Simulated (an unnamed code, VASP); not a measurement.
## Two plane-wave programs on Bi

```
Bi
1.0
     2.29246    1.32355    4.04675
    -2.29246    1.32355    4.04675
     0.00000   -2.64710    4.04675
Bi
2
Cartesian
  0.0000 0.0000 2.8373
  0.0000 0.0000 9.3029
```

Alike in both runs: functional PBE; k mesh 9 × 9 × 9; occupations fermi-dirac, width 0.1 eV; no spin polarisation.

The unnamed code relaxed the structure, and its values are those at the end. VASP's run is a single point on that final structure, the one shown.

|  | VASP | unnamed code |
| --- | --- | --- |
| version | VASP 6.6.1 | unnamed code |
| potentials or method | VASP PAW PBE potentials, release 64 (Bi_d) | plane waves (420 eV) with PAW, scalar-relativistic |
| plane-wave cutoff (eV) | 520 | 420 |
| valence electrons in the cell | 30 | 30 |

```csv
,VASP,unnamed code,unnamed code less VASP
pressure (GPa),-0.1,0.0,+0.05
rms of the force components (eV/Å),0.004,0.000,-0.0039
```

The functional is the same, so the differences come from potentials, cutoffs and numerics.

Neither program's run includes spin-orbit coupling.
